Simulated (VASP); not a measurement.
# Pt (P6_3/mmc) in VASP: further runs

Pt is run at these levels: r2SCAN, PBEsol-based global hybrid with 25 % exact exchange, PBEsol-based screened hybrid with 25 % exact exchange, HF, B3LYP; tasks: single point, relaxation of cell and atoms.

Everything below comes from runs of VASP 6.6.1. Logs are shortened: lines on timing, memory, paths and dates and some standing lists are left out, and cuts for length are marked.

## (1) The cell of the first run

Symmetry: P6_3/mmc, No. 194, hexagonal system. The conventional cell has a = 2.761 Å, b = 2.761 Å, c = 4.792 Å, α = 90.00°, β = 90.00°, γ = 120.00°. Pt (site symmetry -6m2) has 12 Pt at 2.76 to 2.88 Å within 3.6 Å.

This isn't the form of Pt at room conditions, which is fcc.

## (2) Single point, r2SCAN

Input file INCAR:

```
SYSTEM = Pt
ALGO = Normal ; EDIFF = 1E-6
ENCUT = 500 ; GGA_COMPAT = .False.
ISIF = 2 ; ISMEAR = 1
LASPH = .True. ; LCHARG = .False.
LMIXTAU = .True. ; LREAL = .False.
LWAVE = .False. ; METAGGA = R2SCAN
NELM = 120 ; PREC = Accurate
SIGMA = 0.1
```

Input file KPOINTS:

```
k-points
0
Gamma
  14 14 7
```

Input file POSCAR:

```
Pt
1.0
    2.7606656158      0.0000000000      0.0000000000
   -1.3803328079      2.3908065546      0.0000000000
    0.0000000000      0.0000000000      4.7921340000
Pt
2
Direct
    0.3333333333      0.6666666667      0.2500000000
    0.6666666667      0.3333333333      0.7500000000
```

Potentials or basis: VASP PAW PBE potentials, release 64 (Pt).

Command:

```
$ cat potpaw_PBE.64/Pt/POTCAR > POTCAR
$ mpirun -np 1 vasp_std > vasp.out
```

OUTCAR:

```text
SYSTEM = Pt
   EDIFF = 1E-6
   ENCUT = 500
   ISIF = 2
   ISMEAR = 1
   LASPH = .True.
   LREAL = .False.
   METAGGA = R2SCAN
   NELM = 120
   PREC = Accurate

 Found     96 irreducible k-points:

 Following reciprocal coordinates:
            Coordinates               Weight
  0.000000  0.000000  0.000000      1.000000
  0.071429  0.000000  0.000000      6.000000
  0.142857 -0.000000  0.000000      6.000000
  0.214286  0.000000  0.000000      6.000000
  0.285714 -0.000000  0.000000      6.000000
  0.357143 -0.000000  0.000000      6.000000
   k-points           NKPTS =     96   k-points in BZ     NKDIM =     96   number of bands    NBANDS=     14
   number of dos      NEDOS =    301   number of ions     NIONS =      2
   total plane-waves  NPLWV =  14400
   dimension x,y,z NGX =    20 NGY =   20 NGZ =   36
   dimension x,y,z NGXF=    40 NGYF=   40 NGZF=   72
   ions per type =               2
   NGX,Y,Z   is equivalent  to a cutoff of  12.04, 12.04, 12.49 a.u.
   NGXF,Y,Z  is equivalent  to a cutoff of  24.09, 24.09, 24.98 a.u.
 SYSTEM =  Pt
   PREC   = accura    normal or accurate (medium, high low for compatibility)
   ISTART =      0    job   : 0-new  1-cont  2-samecut
   ICHARG =      2    charge: 1-file 2-atom 10-const
   ISPIN  =      1    spin polarized calculation?
   LNONCOLLINEAR =      F non collinear calculations
   LSORBIT =      F    spin-orbit coupling
   LASPH  =      T    aspherical Exc in radial PAW
   ENCUT  =  500.0 eV  36.75 Ry    6.06 a.u.   5.03  5.03  8.74*2*pi/ulx,y,z
   NELM   =    120;   NELMIN=  2; NELMDL= -5     # of ELM steps
   EDIFF  = 0.1E-05   stopping-criterion for ELM
   LREAL  =      F    real-space projection
   EDIFFG = 0.1E-04   stopping-criterion for IOM
   NSW    =      0    number of steps for IOM
   IBRION =     -1    ionic relax: 0-MD 1-quasi-New 2-CG
   NFREE  =      0    steps in history (QN), initial steepest desc. (CG)
   ISIF   =      2    stress and relaxation
   ISYM   =      2    0-nonsym 1-usesym 2-fastsym
   POTIM  = 0.5000    time-step for ionic-motion
   TEBEG  =    0.0;   TEEND  =   0.0 temperature during run

   SCALEE = 1.0000    scale energy and forces
   PSTRESS=    0.0 pullay stress
   NELECT =      20.0000    total number of electrons
   NUPDOWN=      -1.0000    fix difference up-down
   EMIN   =  10.00;   EMAX   =-10.00  energy-range for DOS
   EFERMI =   0.00;   METHOD = LEGACY
   ISMEAR =     1;   SIGMA  =   0.10  broadening in eV -4-tet -1-fermi 0-gaus
   EFERMI_NEDOS =   21; number of points for ismear=-14 and -15
   IALGO  =     38    algorithm
   IMIX   =      4    mixing-type and parameters
     AMIX     =   0.40;   BMIX     =  1.00
     AMIX_MAG =   1.60;   BMIX_MAG =  1.00
  volume/ion in A,a.u.               =      15.81       106.72
  Fermi-wavevector in a.u.,A,eV,Ry     =   1.405149  2.655347 26.863944  1.974444
  Thomas-Fermi vector in A             =   2.527639
   LORBIT       =      0    0 simple, 1 ext, 2 COOP (PROOUT), +10 PAW based schemes
   METAGGA = R2SCAN    functional components
   LHFCALC =     F    Hartree Fock is set to
   AEXX    =    0.0000 exact exchange contribution
   IVDW    =     0    specifies the selected vdW correction
   LEPSILON=     F    determine dielectric tensor
   LRPA    =     F    only Hartree local field effects (RPA)

   CSHIFT  =0.1000    complex shift for real part using Kramers Kronig

   OMEGAMAX=  -1.0    maximum frequency
 non-spin polarized calculation
 Methfessel and Paxton  Order N= 1 SIGMA  =   0.10
  energy-cutoff  :      500.00
  volume of cell :       31.63
 maximum number of plane-waves:       825
   NGX = 11   NGY = 11   NGZ = 17

 number of electron      19.9999999 magnetization

 Free energy of the ion-electron system (eV)
  ---------------------------------------------------
  ext. energy  EPLUGINS =         0.00000000
  ---------------------------------------------------
  free energy    TOTEN  =      -102.86922740 eV

  energy without entropy =     -102.86987535  energy(sigma->0) =     -102.86944338

 E-fermi :  10.0706     XC(G=0): -14.2900

 val. band max:       10.0513120589   @ k =   0.4286   0.0714   0.4286
 cond. band min:      10.0720499574   @ k =   0.2143   0.1429   0.2857
 fundamental gap:      0.0207378985
 Fermi energy:        10.0706260806

 k-point     1 :       0.0000    0.0000    0.0000
  band No.  band energies     occupation
      1       0.1735      2.00000
      2       2.8320      2.00000
      3       6.0578      2.00000
      4       6.5691      2.00000
      5       6.5691      2.00000
      6       6.9399      2.00000
      7       6.9399      2.00000
      8       8.1898      2.00000
      9       8.1898      2.00000
     10       9.5798      2.00000
     11       9.8175      2.00201
     12       9.8175      2.00201
     13      15.0201      0.00000
     14      26.1847      0.00000

 k-point     2 :       0.0714    0.0000    0.0000
  band No.  band energies     occupation
      1       0.3664      2.00000
      2       3.0092      2.00000
      3       6.0334      2.00000
      4       6.5684      2.00000
      5       6.7159      2.00000
      6       6.8484      2.00000
      7       7.0796      2.00000
      8       7.9657      2.00000
      9       8.0978      2.00000
     10       8.5016      2.00000
     11       9.8517      2.00829
     12      11.1570     -0.00000
     13      15.0017      0.00000
     14      26.4437      0.00000
[... 37 lines left out ...]
      1       2.6383      2.00000
      2       4.0654      2.00000
      3       5.3086      2.00000
      4       6.0251      2.00000
      5       6.2868      2.00000
      6       7.2063      2.00000
      7       7.2863      2.00000
      8       8.2085      2.00000
      9       8.6469      2.00000
     10       8.8919      2.00000
     11      10.0254      1.68495
     12      15.0193      0.00000
     13      16.0214      0.00000
     14      21.5204      0.00000

 k-point     6 :       0.3571   -0.0000    0.0000
  band No.  band energies     occupation
      1       3.2611      2.00000
      2       3.8376      2.00000
      3       4.7348      2.00000
      4       6.3018      2.00000
      5       6.8891      2.00000
      6       6.9515      2.00000
      7       7.0523      2.00000
      8       9.4477      2.00000
      9       9.5016      2.00000
     10       9.6915      2.00000
     11      10.0389      1.50787
     12      15.4559      0.00000
     13      17.5802      0.00000
     14      18.6930      0.00000

 [... further k-points ...]
[... 5 lines left out ...]
  --------------------------------------------------------------------------------------
  -------------------------------------------------------------------------------------
  Total       -1.3083266     -1.3083266     -1.0214746      0.0000000     -0.0000000      0.0000000
  in kB      -66.2734478    -66.2734477    -51.7429206      0.0000000     -0.0000000      0.0000000
  external PRESSURE =     -61.4299387 kB  Pullay stress =       0.0000000 kB

 VOLUME and BASIS-vectors are now :
 -----------------------------------------------------------------------------
  energy-cutoff  :      500.00
  volume of cell :       31.63
      direct lattice vectors                 reciprocal lattice vectors
     2.760665616  0.000000000  0.000000000     0.362231483  0.209134444  0.000000000
    -1.380332808  2.390806555  0.000000000     0.000000000  0.418268888  0.000000000
     0.000000000  0.000000000  4.792134000     0.000000000  0.000000000  0.208675300

 POSITION                                       TOTAL-FORCE (eV/Angst)
 -----------------------------------------------------------------------------------
     -0.00000      1.59387      1.19803         0.000000     -0.000000      0.000000
      1.38033      0.79694      3.59410        -0.000000      0.000000      0.000000
 -----------------------------------------------------------------------------------
    total drift:                               -0.000000      0.000000     -0.000000

  FREE ENERGIE OF THE ION-ELECTRON SYSTEM (eV)
  ---------------------------------------------------
  free  energy   TOTEN  =      -102.8692274011 eV

  energy  without entropy=     -102.8698753522  energy(sigma->0) =     -102.86944338
```

OSZICAR:

```text
N       E                     dE             d eps       ncg     rms          rms(c)
DAV:   1     0.104253273815E+02    0.10425E+02   -0.10833E+04  2696   0.138E+03
DAV:   2    -0.107629304160E+03   -0.11805E+03   -0.11307E+03  3060   0.282E+02
DAV:   3    -0.109554917202E+03   -0.19256E+01   -0.18989E+01  3228   0.375E+01
[... 13 lines left out ...]
DAV:  17    -0.102869220224E+03   -0.67736E-05   -0.51982E-05  3318   0.695E-02    0.316E-02
DAV:  18    -0.102869217785E+03    0.24384E-05   -0.51168E-05  2910   0.672E-02    0.139E-02
DAV:  19    -0.102869225400E+03   -0.76147E-05   -0.44741E-06  2862   0.207E-02    0.468E-03
DAV:  20    -0.102869227855E+03   -0.24545E-05   -0.14725E-06  1980   0.125E-02    0.240E-03
DAV:  21    -0.102869227401E+03    0.45348E-06   -0.25113E-07  1368   0.503E-03
   1 F= -.10286923E+03 E0= -.10286944E+03  d E =0.647951E-03
```

Wall time 2.7 min (1 thread of Intel Xeon Platinum 8259CL at 2.50GHz (Skylake/Cascade Lake), shared host); peak memory 0.17 GiB.

Results:

* Free energy: -102.8692 eV
* Pressure: -6.1 GPa
* Band gap on the k mesh: zero (bands 10 and 11 overlap by 1.31 eV)

Levels at points of the mesh, in eV from the Fermi level:
```
           k point  band 8  band 9  band 10  band 11  band 12  band 13
(0.00, 0.00, 0.00)   -1.88   -1.88    -0.49    -0.25    -0.25     4.95
(0.50, 0.00, 0.00)   -0.03    0.33     0.54     2.46     3.99     7.70
```

Caveat: the cell stands under tension; the PAW data sets were made with another functional, which shifts forces and pressure a little; spin-orbit coupling is left out, which moves the levels of the heavy elements.

## (3) Relaxation of cell and atoms, PBEsol-based global hybrid with 25 % exact exchange

POSCAR is that of step 2.

Input file INCAR.step1:

```
PREC = Accurate
ENCUT = 500
EDIFF = 1E-5
ISMEAR = -1
SIGMA = 0.05
LREAL = F
LASPH = T
NELM = 120
ALGO = Normal
LWAVE = T
LCHARG = F
GGA = PE
NBANDS = 17
GGA_COMPAT = F
IBRION = 2
ISIF = 3
EDIFFG = -0.005
NELMIN = 4
NSW = 100
KPAR = 8
```

Input file INCAR.step2:

```
PREC = Accurate
ENCUT = 500
EDIFF = 1E-7
ISMEAR = -1
SIGMA = 0.05
LREAL = F
LASPH = T
NELM = 120
ALGO = Normal
ISIF = 3
LWAVE = F
LCHARG = F
GGA = PS
LHFCALC = T
AEXX = 0.25
PRECFOCK = Normal
IBRION = 2
NSW = 60
EDIFFG = -0.01
ISTART = 1
GGA_COMPAT = F
NELMIN = 4
KPAR = 8
```

Input file KPOINTS:

```
regular mesh
0
Gamma
  6 6 3
```

Potentials or basis: VASP PAW PBE potentials, release 64 (Pt).

Command:

```
$ cat potpaw_PBE.64/Pt/POTCAR > POTCAR
$ cp INCAR.step1 INCAR
$ mpirun -np 8 vasp_std > vasp.out
$ cp INCAR.step2 INCAR
$ mpirun -np 8 vasp_std > vasp.out
```

Run time: 11 min. Hardware: 8 MPI ranks of Intel Xeon 6975P-C (Granite Rapids), shared host; peak memory 0.16 GiB.

The run converged. Its results:

```yaml
Free_energy: -16.2746 eV
Relaxed_volume: 14.80 Å³/atom
Relaxed_cell: a = 2.700 Å, b = 2.700 Å, c = 4.688 Å, α = 90.00°, β = 90.00°, γ = 120.00°
Space_group_after_relaxing_to_0.1_Å: P6_3/mmc (No. 194)
Pressure_after_relaxing: 0.0 GPa
Band_gap_on_the_k_mesh: zero (bands 10 and 11 overlap by 2.35 eV)
```

Final structure:
```yaml
crystal:
  lattice:
    - [2.70038, 0.00000, 0.00000]
    - [-1.35019, 2.33860, 0.00000]
    - [0.00000, 0.00000, 4.68770]
  atoms:
    - { symbol: Pt, position: [0.33333, 0.66667, 0.25000] }
    - { symbol: Pt, position: [0.66667, 0.33333, 0.75000] }
```

Levels at points of the mesh, in eV from the Fermi level:
```csv
k point,band 7,band 8,band 9,band 10,band 11,band 12,band 13,band 14
"(0.00, 0.00, 0.00)",-4.18,-2.87,-2.87,-1.09,-0.78,-0.78,6.83,16.98
"(0.50, 0.00, 0.00)",-3.27,-0.63,1.02,1.23,3.45,5.29,9.40,10.78
```

Caveat: the k points lie up to 0.45 Å⁻¹ apart in the final cell, too coarse for converged energies and pressures of a metal; the PAW data sets were made with another functional, which shifts forces and pressure a little; spin-orbit coupling is left out, which moves the levels of the heavy elements.

## (4) Single point, PBEsol-based screened hybrid with 25 % exact exchange

POSCAR is that of step 3.

Input file INCAR.step1:

```
SYSTEM = Pt
PREC = Accurate
ENCUT = 520
EDIFF = 1E-5
ISMEAR = -1
SIGMA = 0.05
LREAL = .FALSE.
LASPH = .TRUE.
NELM = 80
ALGO = Normal
ISIF = 2
LWAVE = .TRUE.
LCHARG = .FALSE.
GGA = PE
NBANDS = 17
```

Input file INCAR.step2:

```
SYSTEM = Pt
PREC = Accurate
ENCUT = 520
EDIFF = 1E-6
ISMEAR = -1
SIGMA = 0.05
LREAL = .FALSE.
LASPH = .TRUE.
NELM = 80
ALGO = Normal
ISIF = 2
LWAVE = .FALSE.
LCHARG = .FALSE.
GGA = PS
LHFCALC = .TRUE.
AEXX = 0.25
HFSCREEN = 0.207
PRECFOCK = Normal
ISTART = 1
NBANDS = 17
```

Input file KPOINTS:

```
regular mesh
0
G
  6 6 3
  0 0 0
```

Command:

```
$ cat potpaw_PBE.64/Pt/POTCAR > POTCAR
$ cp INCAR.step1 INCAR
$ mpirun -np 1 vasp_std > vasp.out
$ cp INCAR.step2 INCAR
$ mpirun -np 1 vasp_std > vasp.out
```

Run time: 9.3 min. Hardware: 1 thread of Intel Xeon 6975P-C (Granite Rapids), shared host; peak memory 0.25 GiB.

The run converged. Its results:

| Item | Value |
| --- | --- |
| Free energy | -15.0132 eV |
| Pressure | -16.2 GPa |
| Band gap on the k mesh | zero (bands 10 and 11 overlap by 1.51 eV) |

Stress tensor (GPa, compression positive):
```
-16.96   0.00   0.00
  0.00 -16.96   0.00
  0.00   0.00 -14.54
```

Levels at points of the mesh, in eV from the Fermi level:
| k point | band 8 | band 9 | band 10 | band 11 | band 12 | band 13 | band 14 | band 15 |
| --- | --- | --- | --- | --- | --- | --- | --- | --- |
| (0.00, 0.00, 0.00) | -2.28 | -2.28 | -0.45 | -0.44 | -0.44 | 5.92 | 16.65 | 17.23 |
| (0.50, 0.00, 0.00) | -0.29 | 0.57 | 0.77 | 2.91 | 4.64 | 8.59 | 10.01 | 11.13 |

Caveat: the k points lie up to 0.44 Å⁻¹ apart, too coarse for converged energies and pressures of a metal; the PAW data sets were made with another functional, which shifts forces and pressure a little; spin-orbit coupling is left out, which moves the levels of the heavy elements.

## (5) Single point, HF

POSCAR is that of step 4.

Input file INCAR.step1:

```
PREC = Accurate ; ENCUT = 520
EDIFF = 1E-5 ; ISMEAR = -1
SIGMA = 0.05 ; LREAL = F
LASPH = T ; NELM = 80
ALGO = Normal ; ISIF = 2
LWAVE = T ; LCHARG = F
GGA = PE ; NBANDS = 17
```

Input file INCAR.step2:

```
PREC = Accurate ; ENCUT = 520
EDIFF = 1E-7 ; ISMEAR = -1
SIGMA = 0.05 ; LREAL = F
LASPH = T ; NELM = 80
ALGO = Normal ; ISIF = 2
LWAVE = F ; LCHARG = F
GGA = PE ; LHFCALC = T
AEXX = 1.0 ; ALDAC = 0.0
AGGAC = 0.0 ; PRECFOCK = Normal
ISTART = 1 ; NBANDS = 17
```

Input file KPOINTS:

```
Automatic mesh
0
Gamma
  6 6 3
```

Command:

```
$ cat potpaw_PBE.64/Pt/POTCAR > POTCAR
$ cp INCAR.step1 INCAR
$ mpirun -np 1 vasp_std > vasp.out
$ cp INCAR.step2 INCAR
$ mpirun -np 1 vasp_std > vasp.out
```

Run time: 14 min. Hardware: 1 thread of Intel Xeon 6975P-C (Granite Rapids), shared host; peak memory 0.18 GiB.

It converged, with:

```
Free energy            : -19.4847 eV
Pressure               : -1.8 GPa
Band gap on the k mesh : zero (bands 10 and 11 overlap by 6.08 eV)
```

Stress tensor (GPa, compression positive):
```
-4.88  0.00  0.00
 0.00 -4.88  0.00
 0.00  0.00  4.48
```

Levels at points of the mesh, in eV from the Fermi level:
```csv
k point,band 9,band 10,band 11,band 12,band 13,band 14
"(0.00, 0.00, 0.00)",-6.57,-4.00,-4.00,-0.80,10.68,21.99
"(0.50, 0.00, 0.00)",1.51,1.68,5.61,8.10,13.49,14.68
```

Caveat: the k points lie up to 0.44 Å⁻¹ apart, too coarse for converged energies and pressures of a metal; the PAW data sets were made with another functional, which shifts forces and pressure a little; spin-orbit coupling is left out, which moves the levels of the heavy elements.

## (6) Single point, B3LYP

This run uses another cell than the first one, of 16.03 Å³/atom.

Input file POSCAR:

```
Pt
1.0
    2.7680108222      0.0000000000      0.0000000000
   -1.3840054111      2.3971676899      0.0000000000
    0.0000000000      0.0000000000      4.8327087659
Pt
2
Direct
    0.3333333333      0.6666666667      0.2500000000
    0.6666666667      0.3333333333      0.7500000000
```

Input file INCAR.step1:

```
SYSTEM = Pt
PREC = Accurate ; ENCUT = 520
EDIFF = 1E-5 ; ISMEAR = -1
SIGMA = 0.05 ; LREAL = .FALSE.
LASPH = .TRUE. ; NELM = 80
ALGO = Normal ; ISIF = 2
LWAVE = .TRUE. ; NBANDS = 17
GGA = PE
```

Input file INCAR.step2:

```
SYSTEM = Pt
PREC = Accurate ; ENCUT = 520
EDIFF = 1E-6 ; ISMEAR = -1
SIGMA = 0.05 ; LREAL = .FALSE.
LASPH = .TRUE. ; NELM = 80
ALGO = Normal ; ISIF = 2
LWAVE = .FALSE. ; LCHARG = .TRUE.
GGA = B3 ; LHFCALC = .TRUE.
AEXX = 0.2 ; AGGAX = 0.72
AGGAC = 0.81 ; ALDAC = 0.19
PRECFOCK = Normal ; LELF = .TRUE.
LVHAR = .TRUE. ; NBANDS = 17
ISTART = 1
```

Input file KPOINTS:

```
Automatic mesh
0
G
  6 6 3
  0 0 0
```

Potentials or basis: VASP PAW PBE potentials, release 64 (Pt).

Command:

```
$ cat potpaw_PBE.64/Pt/POTCAR > POTCAR
$ cp INCAR.step1 INCAR
$ mpirun -np 1 vasp_std > vasp.out
$ cp INCAR.step2 INCAR
$ mpirun -np 1 vasp_std > vasp.out
```

Run time: 7.2 min. Hardware: 1 thread of Intel Xeon 6975P-C (Granite Rapids), shared host; peak memory 0.17 GiB.

It converged, with:

```
Free energy            : -12.5466 eV
Pressure               : 1.2 GPa
Band gap on the k mesh : zero (bands 10 and 11 overlap by 1.97 eV)
```

Stress tensor (GPa, compression positive):
```
1.29 0.00 0.00
0.00 1.29 0.00
0.00 0.00 0.98
```

Levels at points of the mesh, in eV from the Fermi level:
```tsv
k point	band 9	band 10	band 11	band 12	band 13	band 14
(0.00, 0.00, 0.00)	-2.42	-0.67	-0.67	-0.40	5.87	17.08
(0.50, 0.00, 0.00)	0.82	1.00	3.22	4.88	8.72	10.20
```

Caveat: the k points lie up to 0.44 Å⁻¹ apart, too coarse for converged energies and pressures of a metal; the PAW data sets were made with another functional, which shifts forces and pressure a little; spin-orbit coupling is left out, which moves the levels of the heavy elements.

## (7) The runs side by side

| task | level | cell | k mesh | cutoff (eV) | smearing | tolerance level | purpose | start | dipole correction | grid for exact exchange (PRECFOCK) | gap on the mesh (eV) | pressure (GPa) |
| --- | --- | --- | --- | --- | --- | --- | --- | --- | --- | --- | --- | --- |
| single point | r2SCAN | a = 2.761, b = 2.761, c = 4.792 Å, angles 90.0, 90.0, 120.0°, 2 atoms | 14 × 14 × 7 | 500 | methfessel-paxton 0.1 eV | tight | restart | from scratch | - | - | none | -6.1 |
| relaxation of cell and atoms | PBEsol-based global hybrid with 25 % exact exchange | relaxed from a = 2.761, b = 2.761, c = 4.792 Å, angles 90.0, 90.0, 120.0°, 2 atoms | 6 × 6 × 3 | 500 | fermi-dirac 0.05 eV | - | - | - | no | Normal | none | 0.0 |
| single point | PBEsol-based screened hybrid with 25 % exact exchange | a = 2.761, b = 2.761, c = 4.792 Å, angles 90.0, 90.0, 120.0°, 2 atoms | 6 × 6 × 3 | 520 | fermi-dirac 0.05 eV | - | - | - | no | Normal | none | -16.2 |
| single point | HF | a = 2.761, b = 2.761, c = 4.792 Å, angles 90.0, 90.0, 120.0°, 2 atoms | 6 × 6 × 3 | 520 | fermi-dirac 0.05 eV | - | - | - | no | Normal | none | -1.8 |
| single point | B3LYP | a = 2.768, b = 2.768, c = 4.833 Å, angles 90.0, 90.0, 120.0°, 2 atoms | 6 × 6 × 3 | 520 | fermi-dirac 0.05 eV | - | - | - | no | Normal | none | 1.2 |

Alike in all rows: potentials or basis VASP PAW PBE potentials, release 64 (Pt); no spin polarisation.

Caveats: some runs use coarse meshes; the PAW data sets were made with another functional, which shifts forces and pressure a little; spin-orbit coupling is left out, which moves the levels of the heavy elements; the cell stands under tension (at least some runs).

Total energies depend on the potentials used, so only differences within one code and one set of settings carry meaning.

The gap in the log of VASP goes by the Fermi energy; the results here count the filled bands.